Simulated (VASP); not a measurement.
A run of VASP 6.6.1 is set up as follows.

Contents of INCAR:

```
SYSTEM = Ga2S
PREC     = Accurate       ! precision mode
ENCUT    = 520            ! plane-wave cutoff, eV
EDIFF    = 1E-7           ! SCF threshold, eV
ISMEAR   = 0              ! smearing method
SIGMA    = 0.2            ! smearing width, eV
LREAL    = .False.        ! projectors in reciprocal space
LASPH    = .True.         ! aspherical terms in the spheres
NELM     = 60             ! most SCF steps
ALGO     = Normal         ! electronic algorithm
ISIF     = 2              ! what is computed and relaxed
LWAVE    = .False.        ! write WAVECAR
LCHARG   = .False.        ! write CHGCAR
GGA      = PE             ! functional
NBANDS   = 41             ! bands
```

The input KPOINTS:

```
regular mesh
0
Gamma
  6 4 4
  0 0 0
```

Contents of POSCAR:

```
Ga2S
1.0
   -3.2558452220      1.8802048212     -0.0084468406
    0.0023238130     -0.0109866101     -4.9838108063
   -3.2073940402     -5.5538006411     -0.0261239184
Ga S
4 2
Direct
    0.4999079969      0.3124336910      0.8304150593
    0.9998874481      0.3125074656      0.3306005093
    0.0000521314      0.6875697120      0.6695762437
    0.5000170561      0.6875308011      0.1693625754
    1.0000444193      0.9999442915      1.0000112384
    0.5000909480      0.0000140388      0.5000343738
```

Potentials or basis: VASP PAW PBE potentials, release 64 (Ga_d, S).

Launch:

```console
$ cat potpaw_PBE.64/Ga_d/POTCAR potpaw_PBE.64/S/POTCAR > POTCAR
$ mpirun -np 1 vasp_std > vasp.out
```

(1) Estimate the pressure.

(2) What does it give for the largest force?

(3) What does it give for the band gap on the k mesh?

Answers

(1) 0.1 GPa.

(2) 0.005 eV/Å.

(3) zero (bands 32 and 33 overlap by 1.86 eV).

Timing: the PBE single point behind this (6 atoms in its input) took 4.3 min of wall time on one MPI rank of Intel Xeon Platinum 8259CL (Skylake/Cascade Lake). The host was shared with other jobs, which can slow a run.
